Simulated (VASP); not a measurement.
# FeBiO3 (R3c) in VASP: settings compared

FeBiO3 is run at these levels: PBE, r2SCAN; tasks: single point.

Everything below comes from runs of VASP 6.6.1. Logs are shortened: lines on timing, memory, paths and dates and some standing lists are left out, and cuts for length are marked.

## (1) The cell of the first run

It takes space group R3c (No. 161, trigonal). The conventional cell has a = 5.563 Å, b = 5.563 Å, c = 13.868 Å, α = 90.00°, β = 90.00°, γ = 120.00°. Within 2.6 Å of Fe (site symmetry 3) lie 6 O at 1.98 to 2.05 Å. Bi (site symmetry 3) has 12 O at 2.35 to 3.35 Å and 4 Fe at 3.04 to 3.29 Å within 3.4 Å. Within 2.6 Å of O (site symmetry 1) lie 2 Fe at 1.98 to 2.05 Å and 2 Bi at 2.35 to 2.48 Å.

## (2) Single point, PBE, collinear spin, ferromagnetic start

The input, INCAR:

```
PREC = Accurate
ENCUT = 600
EDIFF = 1E-6
ISMEAR = 0
SIGMA = 0.05
LREAL = F
LASPH = T
NELM = 200
ALGO = Normal
ISIF = 2
LWAVE = F
LCHARG = F
ISPIN = 2
MAGMOM = 5 5 0 0 0 0 0 0 0 0
LORBIT = 11
LMAXMIX = 4
GGA = PE
NBANDS = 56
GGA_COMPAT = F
```

The input, KPOINTS:

```
Automatic mesh
0
Gamma
  4 4 4
```

The input, POSCAR:

```
FeBiO3
1.0
    2.7815853916      1.6059490746      4.6226402175
   -2.7815853916      1.6059490746      4.6226402175
    0.0000000000     -3.2118981492      4.6226402175
Fe Bi O
2 2 6
Direct
    0.2169689256      0.2169689256      0.2169689256
    0.7169689256      0.7169689256      0.7169689256
   -0.0022518217     -0.0022518217     -0.0022518217
    0.4977481783      0.4977481783      0.4977481783
    0.3970955014      0.5284731013      0.9438142935
    0.9438142935      0.3970955014      0.5284731013
    0.5284731013      0.9438142935      0.3970955014
    0.4438142935      0.0284731013      0.8970955014
    0.0284731013      0.8970955014      0.4438142935
    0.8970955014      0.4438142935      0.0284731013
```

Potentials or basis: VASP PAW PBE potentials, release 64 (Fe, Bi_d, O).

The run is started by

```bash
> cat potpaw_PBE.64/Fe/POTCAR potpaw_PBE.64/Bi_d/POTCAR potpaw_PBE.64/O/POTCAR > POTCAR
> mpirun -np 1 vasp_std > vasp.out
```

OUTCAR:

```text
PREC = Accurate
   ENCUT = 600
   EDIFF = 1E-6
   ISMEAR = 0
   LREAL = F
   LASPH = T
   NELM = 200
   ISIF = 2
   ISPIN = 2
   LORBIT = 11
   GGA = PE

 ion  position               nearest neighbor table
   1  0.217  0.217  0.217-   5 1.98   6 1.98   7 1.98   9 2.05   8 2.05  10 2.05   3 3.04   4 3.29
                             4 3.29   4 3.29
   2  0.717  0.717  0.717-   9 1.98  10 1.98   8 1.98   5 2.05   7 2.05   6 2.05   4 3.04   3 3.29
                             3 3.29   3 3.29
   3  0.998  0.998  0.998-   9 2.35   8 2.35  10 2.35   7 2.48   6 2.48   5 2.48   1 3.04   2 3.29
                             2 3.29   2 3.29
   4  0.498  0.498  0.498-   5 2.35   7 2.35   6 2.35   8 2.48  10 2.48   9 2.48   2 3.04   1 3.29
                             1 3.29   1 3.29
   5  0.397  0.528  0.944-   1 1.98   2 2.05   4 2.35   3 2.48
   6  0.944  0.397  0.528-   1 1.98   2 2.05   4 2.35   3 2.48
   7  0.528  0.944  0.397-   1 1.98   2 2.05   4 2.35   3 2.48
   8  0.444  0.028  0.897-   2 1.98   1 2.05   3 2.35   4 2.48
   9  0.028  0.897  0.444-   2 1.98   1 2.05   3 2.35   4 2.48
  10  0.897  0.444  0.028-   2 1.98   1 2.05   3 2.35   4 2.48

  LATTYP: Found a trigonal (rhomboedric) cell.
 ALAT       =     5.6289512612
 COS(alpha) =     0.5116178159

  Lattice vectors:

 A1 = (   2.7815853916,   1.6059490746,   4.6226402175)
 A2 = (  -2.7815853916,   1.6059490746,   4.6226402175)
 A3 = (   0.0000000000,  -3.2118981492,   4.6226402175)

Analysis of symmetry for initial positions (statically):
=====================================================================
 Subroutine PRICEL returns:
 Original cell was already a primitive cell.

 Routine SETGRP: Setting up the symmetry group for a
 trigonal (rhombohedral) supercell.

 Subroutine GETGRP returns: Found  6 space group operations
 (whereof  3 operations were pure point group operations)
 out of a pool of 12 trial point group operations.

The static configuration has the point symmetry C_3 .
 The point group associated with its full space group is C_3v.

Analysis of symmetry for dynamics (positions and initial velocities):
=====================================================================
 Subroutine PRICEL returns:
 Original cell was already a primitive cell.

 Routine SETGRP: Setting up the symmetry group for a
 trigonal (rhombohedral) supercell.

 Subroutine GETGRP returns: Found  6 space group operations
 (whereof  3 operations were pure point group operations)
 out of a pool of 12 trial point group operations.

The dynamic configuration has the point symmetry C_3 .
 The point group associated with its full space group is C_3v.

Analysis of structural, dynamic, and magnetic symmetry:
=====================================================================
 Subroutine PRICEL returns:
 Original cell was already a primitive cell.

 Routine SETGRP: Setting up the symmetry group for a
 trigonal (rhombohedral) supercell.

 Subroutine GETGRP returns: Found  6 space group operations
 (whereof  3 operations were pure point group operations)
 out of a pool of 12 trial point group operations.

The overall configuration has the point symmetry C_3 .
 The point group associated with its full space group is C_3v.

 Subroutine INISYM returns: Found  6 space group operations
 (whereof  3 operations are pure point group operations),
 and found     1 'primitive' translations

----------------------------------------------------------------------------------------

                                     Primitive cell

  volume of cell :     123.8983

  direct lattice vectors                    reciprocal lattice vectors
     2.781585392  1.605949075  4.622640217     0.179753604  0.103780792  0.072108864
    -2.781585392  1.605949075  4.622640217    -0.179753604  0.103780792  0.072108864
     0.000000000 -3.211898149  4.622640217     0.000000000 -0.207561584  0.072108864

  length of vectors
     5.628951261  5.628951261  5.628951261     0.219730515  0.219730515  0.219730515

  position of ions in fractional coordinates (direct lattice)
     0.216968926  0.216968926  0.216968926
     0.716968926  0.716968926  0.716968926
     0.997748178  0.997748178  0.997748178
     0.497748178  0.497748178  0.497748178
     0.397095501  0.528473101  0.943814293
     0.943814293  0.397095501  0.528473101
     0.528473101  0.943814293  0.397095501
     0.443814293  0.028473101  0.897095501
     0.028473101  0.897095501  0.443814293
     0.897095501  0.443814293  0.028473101

  ion indices of the primitive-cell ions
   primitive index   ion index
                 1           1
                 2           2
                 3           3
                 4           4
                 5           5
                 6           6
                 7           7
                 8           8
                 9           9
                10          10

[... 25 lines left out ...]

 Following reciprocal coordinates:
            Coordinates               Weight
  0.000000  0.000000  0.000000      1.000000
  0.250000  0.000000 -0.000000      6.000000
  0.500000  0.000000 -0.000000      3.000000
  0.250000  0.250000 -0.000000      6.000000
  0.500000  0.250000 -0.000000     12.000000
 -0.250000  0.250000  0.000000      6.000000
  0.500000  0.500000 -0.000000      3.000000
  0.250000  0.250000  0.250000      2.000000
  0.500000  0.250000  0.250000      6.000000
 -0.250000  0.250000  0.250000      6.000000
  0.500000  0.500000  0.250000      6.000000
 -0.250000  0.500000  0.250000      6.000000
  0.500000  0.500000  0.500000      1.000000
   k-points           NKPTS =     13   k-points in BZ     NKDIM =     13   number of bands    NBANDS=     56
   number of dos      NEDOS =    301   number of ions     NIONS =     10
   total plane-waves  NPLWV = 110592
   dimension x,y,z NGX =    48 NGY =   48 NGZ =   48
   dimension x,y,z NGXF=    96 NGYF=   96 NGZF=   96
   ions per type =               2   2   6
   NGX,Y,Z   is equivalent  to a cutoff of  14.18, 14.18, 14.18 a.u.
   NGXF,Y,Z  is equivalent  to a cutoff of  28.35, 28.35, 28.35 a.u.
 SYSTEM =  unknown system
   PREC   = accura    normal or accurate (medium, high low for compatibility)
   ISTART =      0    job   : 0-new  1-cont  2-samecut
   ICHARG =      2    charge: 1-file 2-atom 10-const
   ISPIN  =      2    spin polarized calculation?
   LNONCOLLINEAR =      F non collinear calculations
   LSORBIT =      F    spin-orbit coupling
   LASPH  =      T    aspherical Exc in radial PAW
   ENCUT  =  600.0 eV  44.10 Ry    6.64 a.u.  11.24 11.24 11.24*2*pi/ulx,y,z
   NELM   =    200;   NELMIN=  2; NELMDL= -5     # of ELM steps
   EDIFF  = 0.1E-05   stopping-criterion for ELM
   LREAL  =      F    real-space projection
   EDIFFG = 0.1E-04   stopping-criterion for IOM
   NSW    =      0    number of steps for IOM
   IBRION =     -1    ionic relax: 0-MD 1-quasi-New 2-CG
   NFREE  =      0    steps in history (QN), initial steepest desc. (CG)
   ISIF   =      2    stress and relaxation
   ISYM   =      2    0-nonsym 1-usesym 2-fastsym
   POTIM  = 0.5000    time-step for ionic-motion
   TEBEG  =    0.0;   TEEND  =   0.0 temperature during run
   PSTRESS=    0.0 pullay stress
   NELECT =      82.0000    total number of electrons
   NUPDOWN=      -1.0000    fix difference up-down
   EMIN   =  10.00;   EMAX   =-10.00  energy-range for DOS
   EFERMI =   0.00;   METHOD = LEGACY
   ISMEAR =     0;   SIGMA  =   0.05  broadening in eV -4-tet -1-fermi 0-gaus
   EFERMI_NEDOS =   21; number of points for ismear=-14 and -15
   IALGO  =     38    algorithm
   IMIX   =      4    mixing-type and parameters
     AMIX     =   0.40;   BMIX     =  1.00
     AMIX_MAG =   1.60;   BMIX_MAG =  1.00
  volume/ion in A,a.u.               =      12.39        83.61
  Fermi-wavevector in a.u.,A,eV,Ry     =   1.426672  2.696020 27.693221  2.035394
  Thomas-Fermi vector in A             =   2.546924
   LORBIT       =     11    0 simple, 1 ext, 2 COOP (PROOUT), +10 PAW based schemes
   GGA     = PE    functional components
   LHFCALC =     F    Hartree Fock is set to
   AEXX    =    0.0000 exact exchange contribution
   IVDW    =     0    specifies the selected vdW correction
   LEPSILON=     F    determine dielectric tensor
   LRPA    =     F    only Hartree local field effects (RPA)
 spin polarized calculation
 Gauss-broadening in eV      SIGMA  =   0.05
  energy-cutoff  :      600.00
  volume of cell :      123.90
 maximum number of plane-waves:      4152
 NGX is ok and might be reduce to    48
   NGX = 23   NGY = 23   NGZ = 23

 number of electron      82.0000000 magnetization      10.0000000

 number of electron      82.0000002 magnetization       7.6546631

 Free energy of the ion-electron system (eV)
  ---------------------------------------------------
  ext. energy  EPLUGINS =         0.00000000
  ---------------------------------------------------
  free energy    TOTEN  =       -65.63314037 eV

  energy without entropy =      -65.62289533  energy(sigma->0) =      -65.62801785

 E-fermi :   6.8781     XC(G=0): -11.3934

 val. band max:        6.8761524813   @ k =   0.2500   0.2500   0.2500
 cond. band min:       6.8820247104   @ k =  -0.2500   0.2500   0.0000
 fundamental gap:      0.0058722291
 Fermi energy:         6.8780819392

 spin component 1

 k-point     1 :       0.0000    0.0000    0.0000
  band No.  band energies     occupation
      1     -16.7495      1.00000
      2     -16.7495      1.00000
      3     -16.6886      1.00000
      4     -16.6832      1.00000
      5     -16.6832      1.00000
      6     -16.6279      1.00000
[... 717 lines left out ...]
     52      10.9464      0.00000
     53      15.9082      0.00000
 Fermi energy:         6.8780819392

 spin component 2

 k-point     1 :       0.0000    0.0000    0.0000
  band No.  band energies     occupation
      1     -16.7354      1.00000
      2     -16.7354      1.00000
      3     -16.6784      1.00000
      4     -16.6721      1.00000
      5     -16.6721      1.00000
      6     -16.6196      1.00000
[... 717 lines left out ...]
     52      11.1018      0.00000
     53      16.6893      0.00000
 [bands above 53 left out]

------------------------ aborting loop because EDIFF is reached ----------------------------------------

  FORCE on cell =-STRESS in cart. coord.  units (eV):
  Direction    XX          YY          ZZ          XY          YZ          ZX
  --------------------------------------------------------------------------------------
  -------------------------------------------------------------------------------------
  Total       -0.1230661     -0.1230661      0.0025228      0.0000000      0.0000000      0.0000000
  in kB       -1.5914148     -1.5914148      0.0326232      0.0000000      0.0000000      0.0000000
  external PRESSURE =      -1.0500688 kB  Pullay stress =       0.0000000 kB

 VOLUME and BASIS-vectors are now :
 -----------------------------------------------------------------------------
  energy-cutoff  :      600.00
  volume of cell :      123.90
      direct lattice vectors                 reciprocal lattice vectors
     2.781585392  1.605949075  4.622640217     0.179753604  0.103780792  0.072108864
    -2.781585392  1.605949075  4.622640217    -0.179753604  0.103780792  0.072108864
     0.000000000 -3.211898149  4.622640217     0.000000000 -0.207561584  0.072108864

 POSITION                                       TOTAL-FORCE (eV/Angst)
 -----------------------------------------------------------------------------------
      0.00000      0.00000      3.00891         0.000000      0.000000      0.020670
      0.00000      0.00000      9.94287         0.000000      0.000000      0.020670
      0.00000      0.00000     13.83669         0.000000     -0.000000     -0.026610
      0.00000      0.00000      6.90273         0.000000      0.000000     -0.026610
     -0.36544     -1.54502      8.64148        -0.016534      0.006303      0.001980
      1.52075      0.45603      8.64148         0.002808     -0.017470      0.001980
     -1.15531      1.08899      8.64148         0.013726      0.011167      0.001980
      1.15531     -2.12291      6.33016        -0.013726      0.011167      0.001980
     -2.41615      0.06093      6.33016         0.016534      0.006303      0.001980
      1.26084      2.06198      6.33016        -0.002808     -0.017470      0.001980
 -----------------------------------------------------------------------------------
    total drift:                                0.000000      0.000000      0.001145

  FREE ENERGIE OF THE ION-ELECTRON SYSTEM (eV)
  ---------------------------------------------------
  free  energy   TOTEN  =       -65.6331403714 eV

  energy  without entropy=      -65.6228953296  energy(sigma->0) =      -65.62801785

 total charge

# of ion       s       p       d       tot
------------------------------------------
    1        0.364   0.526   5.991   6.882
    2        0.364   0.526   5.991   6.882
    3        1.656   0.822  10.013  12.491
    4        1.656   0.822  10.013  12.491
    5        1.572   3.398   0.000   4.970
    6        1.572   3.398   0.000   4.970
    7        1.572   3.398   0.000   4.970
    8        1.572   3.398   0.000   4.970
    9        1.572   3.398   0.000   4.970
   10        1.572   3.398   0.000   4.970
--------------------------------------------------
tot         13.474  23.083  32.009  68.565

 magnetization (x)

# of ion       s       p       d       tot
------------------------------------------
    1        0.023   0.030   3.255   3.309
    2        0.023   0.030   3.255   3.309
    3        0.006   0.021   0.001   0.028
    4        0.006   0.021   0.001   0.028
    5        0.013   0.106   0.000   0.119
    6        0.013   0.106   0.000   0.119
    7        0.013   0.106   0.000   0.119
    8        0.013   0.106   0.000   0.119
    9        0.013   0.106   0.000   0.119
   10        0.013   0.106   0.000   0.119
--------------------------------------------------
tot          0.135   0.740   6.513   7.388
```

Run time: 10 min. Hardware: 1 thread of Intel Xeon 8259CL, shared host; peak memory 0.5 GiB.

What came out:

```
Free energy                                           : -65.6331 eV
Pressure                                              : -0.1 GPa
Largest force                                         : 0.027 eV/Å
Net moment                                            : 7.65 μB per cell
Site moments                                          : Fe +3.31; Bi +0.03; O +0.12 μB
Valence electrons inside the program's atomic spheres : Fe 6.88; Bi 12.49; O 4.97
```

Forces in eV/Å, atoms in the order of the input:
```
Fe   0.000  0.000  0.021
Fe   0.000  0.000  0.021
Bi   0.000  0.000 -0.027
Bi   0.000  0.000 -0.027
O   -0.017  0.006  0.002
O    0.003 -0.017  0.002
O    0.014  0.011  0.002
O   -0.014  0.011  0.002
O    0.017  0.006  0.002
O   -0.003 -0.017  0.002
```

Stress tensor (GPa, compression positive):
```
-0.16  0.00  0.00
 0.00 -0.16  0.00
 0.00  0.00  0.00
```

Caveat: spin-orbit coupling is left out, which moves the levels of the heavy elements; semilocal functionals often make such compounds metallic where correlation or magnetic order opens a gap, which also shifts bond lengths; only a ferromagnetic start was run, and an antiferromagnetic order may lie lower in energy. With open d or f shells a metallic result of PBE can be an artefact of self-interaction; +U or a hybrid may open a gap.

## (3) Single point, r2SCAN

This run uses another cell than the first one, of 12.68 Å³/atom.

The input, POSCAR:

```
FeBiO3
1.0
    2.8010974344      1.6172143578      4.6669587868
   -2.8010974344      1.6172143578      4.6669587868
    0.0000000000     -3.2344287155      4.6669587868
Fe Bi O
2 2 6
Direct
    0.2253309175      0.2253309175      0.2253309175
    0.7253309175      0.7253309175      0.7253309175
    0.0026911037      0.0026911037      0.0026911037
    0.5026911037      0.5026911037      0.5026911037
    0.3900091210      0.5322499726      0.9338188853
    0.9338188853      0.3900091210      0.5322499726
    0.5322499726      0.9338188853      0.3900091210
    0.4338188853      0.0322499726      0.8900091210
    0.0322499726      0.8900091210      0.4338188853
    0.8900091210      0.4338188853      0.0322499726
```

The input, INCAR.step1:

```
SYSTEM = FeBiO3
  ALGO = Normal
  EDIFF = 1E-5
  ENCUT = 660
  GGA = PE
  GGA_COMPAT = .FALSE.
  ISMEAR = 0
  LASPH = .TRUE.
  LCHARG = .FALSE.
  LREAL = .FALSE.
  LWAVE = .TRUE.
  NBANDS = 52
  NELM = 120
  PREC = Accurate
  SIGMA = 0.05
```

The input, INCAR.step2:

```
SYSTEM = FeBiO3
  ALGO = Normal
  EDIFF = 1E-6
  ENCUT = 660
  GGA_COMPAT = .FALSE.
  ISIF = 2
  ISMEAR = 0
  ISTART = 1
  LASPH = .TRUE.
  LCHARG = .TRUE.
  LELF = .TRUE.
  LMIXTAU = .TRUE.
  LREAL = .FALSE.
  LVHAR = .TRUE.
  LWAVE = .FALSE.
  METAGGA = R2SCAN
  NBANDS = 52
  NELM = 120
  PREC = Accurate
  SIGMA = 0.05
```

The input, KPOINTS:

```
k-points
0
G
  6 6 6
  0 0 0
```

Potentials or basis: VASP PAW PBE potentials, release 64 (Fe, Bi_d, O).

The run is started by

```bash
> cat potpaw_PBE.64/Fe/POTCAR potpaw_PBE.64/Bi_d/POTCAR potpaw_PBE.64/O/POTCAR > POTCAR
> cp INCAR.step1 INCAR
> mpirun -np 1 vasp_std > vasp.out
> cp INCAR.step2 INCAR
> mpirun -np 1 vasp_std > vasp.out
```

Wall time 36 min (1 thread of Intel Xeon 8259CL, shared host); peak memory 0.53 GiB.

It converged, with:

| Property | Result |
| --- | --- |
| Free energy | -192.3603 eV |
| Pressure | -13.2 GPa |
| Largest force | 1.307 eV/Å |
| Band gap on the k mesh | zero (bands 41 and 42 overlap by 0.19 eV) |

Forces on the atoms (eV/Å):
```
Fe   0.000  0.000 -1.307
Fe   0.000  0.000 -1.307
Bi   0.000  0.000  0.006
Bi   0.000  0.000  0.006
O    0.146 -0.343  0.434
O    0.224  0.297  0.434
O   -0.370  0.045  0.434
O    0.370  0.045  0.434
O   -0.146 -0.343  0.434
O   -0.224  0.297  0.434
```

Stress tensor (GPa, compression positive):
```
-13.39   0.00   0.00
  0.00 -13.39   0.00
  0.00   0.00 -12.73
```

Levels at points of the mesh, in eV from the Fermi level:
```csv
k point,band 38,band 39,band 40,band 41,band 42,band 43,band 44,band 45
"(0.00, 0.00, 0.00)",-0.60,-0.28,-0.28,-0.09,-0.07,1.05,1.05,2.83
"(0.50, 0.00, 0.00)",-0.60,-0.35,-0.35,0.01,0.01,1.84,1.84,2.05
"(0.50, 0.50, 0.00)",-0.33,-0.28,-0.14,-0.07,0.21,1.12,1.28,1.60
"(0.50, 0.50, 0.50)",-0.40,-0.40,-0.40,-0.08,-0.08,1.98,1.98,1.98
```

Caveat: the cell stands under tension; the PAW data sets were made with another functional, which shifts forces and pressure a little; spin-orbit coupling is left out, which moves the levels of the heavy elements; the run has no spin polarisation; semilocal functionals often make such compounds metallic where correlation or magnetic order opens a gap, which also shifts bond lengths. With open d or f shells a metallic result of r2SCAN can be an artefact of self-interaction; +U or a hybrid may open a gap.
